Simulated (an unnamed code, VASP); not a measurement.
# MoSeS in VASP and in the unnamed code

The input POSCAR:

```
MoSeS
1.0
    3.2501245952      0.0000000000      0.0000000000
   -1.6250622976      2.8146904649      0.0000000000
    0.0000000000      0.0000000000     30.7751202832
Mo S Se
1 1 1
Direct
    0.3333333333      0.6666666667      0.2942617360
    0.6666666667      0.3333333333      0.3436289155
    0.6666666667      0.3333333333      0.2394414190
```

Contents of INCAR.step1:

```
SYSTEM = MoSeS
  PREC = Accurate
  ENCUT = 400
  EDIFF = 1E-5
  ISMEAR = 0
  SIGMA = 0.01
  LREAL = .False.
  LASPH = .True.
  NELM = 120
  ALGO = Normal
  ISIF = 2
  LWAVE = .True.
  LCHARG = .False.
  LDIPOL = .True.
  IDIPOL = 3
  DIPOL = 0.5 0.5 0.292
  GGA = PE
  NBANDS = 20
  GGA_COMPAT = .False.
  NELMDL = -8
```

The input INCAR.step2:

```
SYSTEM = MoSeS
  PREC = Accurate
  ENCUT = 400
  EDIFF = 1E-6
  ISMEAR = 0
  SIGMA = 0.01
  LREAL = .False.
  LASPH = .True.
  NELM = 120
  ALGO = Normal
  ISIF = 2
  LWAVE = .False.
  LCHARG = .False.
  LDIPOL = .True.
  IDIPOL = 3
  DIPOL = 0.5 0.5 0.292
  GGA = PE
  LHFCALC = .True.
  HFSCREEN = 0.2079
  PRECFOCK = Normal
  ISTART = 1
  NBANDS = 20
  GGA_COMPAT = .False.
```

Contents of KPOINTS:

```
Automatic mesh
0
Gamma
  6 6 1
  0 0 0
```

Input for the unnamed code:

```yaml
crystal:
  lattice:
    - [3.2501245952, 0.0, 0.0]
    - [-1.6250622976, 2.8146904649, 0.0]
    - [0.0, 0.0, 30.7751202832]
  atoms:
    - { symbol: Mo, position: [0.3333333333, 0.6666666667, 0.294261736] }
    - { symbol: S, position: [0.6666666667, 0.3333333333, 0.3436289155] }
    - { symbol: Se, position: [0.6666666667, 0.3333333333, 0.239441419] }
  periodic: [true, true, false]
kpoints:
  mp_grid: { grid: [6, 6, 1] }
  band_path:
    path: [[0.0, 0.0, 0.0], [0.5, 0.0, 0.0], [0.3333333333, 0.3333333333, 0.0]]
    npoints: 1
hamiltonian:
  xc: hse06
scf:
  occupations: { method: fixed }
  n_extra_bands: 4
output:
  forces: true
  stress: true
  eigenvalues: true
  write_density: true
  write_potential: true
  elf: true
  volumetric_format: npy
```

Alike in both runs: task single point; functional HSE06; k mesh 6 × 6 × 1; no spin polarisation.

|  | VASP | unnamed code |
| --- | --- | --- |
| version | VASP 6.6.1 | unnamed code |
| potentials or method | VASP PAW PBE potentials, release 64 (Mo_sv, S, Se) | plane waves, PAW |
| plane-wave cutoff (eV) | 400 | 420 |
| occupations | gaussian, width 0.01 eV | fixed |
| valence electrons in the cell | 26 | 36 |

```tsv
	VASP	unnamed code	unnamed code less VASP
gap on the k mesh at the Fermi level (eV)	2.00	2.00	0.000
rms of the force components (eV/Å)	0.145	0.140	-0.0051
```

Atom by atom the forces differ by 0.012 eV/Å (rms over components). VASP's potentials hold 26 valence electrons a cell and the unnamed code's 36, so a difference there can come from the potentials and not from the codes. The unnamed code's warnings: stress exchange threshold loose, stress scf threshold loose.

Time and hardware:

|  | VASP | unnamed code |
| --- | --- | --- |
| wall time | not given | 39 s |
| run on | 1 core | 2 threads |
| processor | AMD EPYC 7R43 (Zen 3) | AMD EPYC 7R13 (Zen 3) |
| GPUs | none | 1 NVIDIA H100 GPU |
| launch command | `mpirun -np 1 vasp_std > vasp.out` | not recorded |

Each run was timed once on a host shared with other jobs, which can slow it. A run may also have computed things that aren't shown. The unnamed code was a development build.
